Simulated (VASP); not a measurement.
Input of a VASP 6.6.1 run:

The input POSCAR:

```
SnO2
1.0
    1.6170930752      0.9336291223      4.9446103615
   -1.6170930752      0.9336291223      4.9446103615
    0.0000000000     -1.8672582446      4.9446103615
Sn O
1 2
Direct
    0.5000000000      0.5000000000      0.5000000000
    0.2371700000      0.2371700000      0.2371700000
    0.7628300000      0.7628300000      0.7628300000
```

Contents of INCAR.step1:

```
SYSTEM = SnO2
ALGO     = Normal         ! electronic algorithm
EDIFF    = 1E-4           ! SCF threshold, eV
ENCUT    = 520            ! plane-wave cutoff, eV
GGA      = PE             ! functional
ISMEAR   = 0              ! smearing method
LASPH    = .True.         ! aspherical terms in the spheres
LCHARG   = .False.        ! write CHGCAR
LREAL    = .False.        ! projectors in reciprocal space
LWAVE    = .True.         ! write WAVECAR
NBANDS   = 20             ! bands
NELM     = 80             ! most SCF steps
PREC     = Accurate       ! precision mode
SIGMA    = 0.05           ! smearing width, eV
```

File INCAR.step2:

```
SYSTEM = SnO2
ALGO     = Normal         ! electronic algorithm
EDIFF    = 1E-6           ! SCF threshold, eV
ENCUT    = 520            ! plane-wave cutoff, eV
ISIF     = 2              ! what is computed and relaxed
ISMEAR   = 0              ! smearing method
ISTART   = 1            
LASPH    = .True.         ! aspherical terms in the spheres
LCHARG   = .False.        ! write CHGCAR
LMIXTAU  = .True.       
LREAL    = .False.        ! projectors in reciprocal space
LWAVE    = .False.        ! write WAVECAR
METAGGA  = R2SCAN         ! meta-GGA
NBANDS   = 20             ! bands
NELM     = 80             ! most SCF steps
PREC     = Accurate       ! precision mode
SIGMA    = 0.05           ! smearing width, eV
```

The input KPOINTS:

```
k-points
0
Gamma
  12 12 12
  0 0 0
```

Potentials or basis: VASP PAW PBE potentials, release 64 (Sn_d, O).

Launch:

```bash
$ cat potpaw_PBE.64/Sn_d/POTCAR potpaw_PBE.64/O/POTCAR > POTCAR
$ cp INCAR.step1 INCAR
$ mpirun -np 1 vasp_std > vasp.out
$ cp INCAR.step2 INCAR
$ mpirun -np 1 vasp_std > vasp.out
```

Task: Estimate the band gap on the k mesh.

Result: 2.43 eV (least direct gap 2.54 eV).

Task: What does it give for the pressure?

Result: -8.5 GPa.

Stress tensor (GPa, compression positive):
```
-8.37  0.00  0.00
 0.00 -8.37  0.00
 0.00  0.00 -8.73
```

Caveat: the cell differs from its parent crystal (strain +0.0300 x Voigt [0, 0, 1, 0, 0, 0]); the cell stands under tension; the PAW data sets were made with another functional, which shifts forces and pressure a little; spin-orbit coupling is left out, which moves the levels of the heavy elements. A k mesh can miss the band edges.

The r2SCAN single point behind this (3 atoms in its input) took 17 min (wall time) on one MPI rank of Intel Xeon 8259CL. The host was shared, so the time is rough.
